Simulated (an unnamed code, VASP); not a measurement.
## One calculation of TaN, two programs

```
CELL_PARAMETERS angstrom
4.76922 0.00000 0.00000
-2.38461 4.13026 0.00000
0.00000 0.00000 3.45857
ATOMIC_POSITIONS crystal
Ta 0.00000 0.00000 0.00000
Ta 0.33333 0.66667 0.50000
Ta 0.66667 0.33333 0.50000
N 0.50000 0.00000 0.00000
N 0.50000 0.50000 0.00000
N 0.00000 0.50000 0.00000
```

Alike in both runs: task single point; functional PBEsol; k mesh 12 × 12 × 18; occupations gaussian, width 0.15 eV; no spin polarisation.

```csv
,VASP,unnamed code
version,VASP 6.6.1,unnamed code
potentials or method,"VASP PAW PBE potentials, release 64 (Ta_pv, N)","scalar-relativistic, plane waves, PAW"
plane-wave cutoff (eV),520,420
valence electrons in the cell,48,54
```

|  | VASP | unnamed code | unnamed code less VASP |
| --- | --- | --- | --- |
| gap on the k mesh at the Fermi level (eV) | none | none | - |
| pressure (GPa) | -9.2 | -10.0 | -0.80 |
| traceless stress, the component that is largest in VASP (GPa) | -42.73 | -43.15 | -0.416 |

VASP's potentials were made for PBE, not for PBEsol. A gap of «none» marks a metal or a gap that the smearing closes. VASP's potentials hold 48 valence electrons a cell and the unnamed code's 54, so a difference there can come from the potentials and not from the codes.

Neither program's run includes spin-orbit coupling.

Time and hardware:

- unnamed code: 19 s of wall time on 1 thread of an Arm Neoverse V2, started by `dft run input.yaml --threads 1 --pin off --max-ram 2560MiB --backend cpu --events-out ev --progress --plain --runs-dir out`.

Each run was timed once on a shared host, so it is rough. A time includes anything else that the run computed. The unnamed code was a development build.
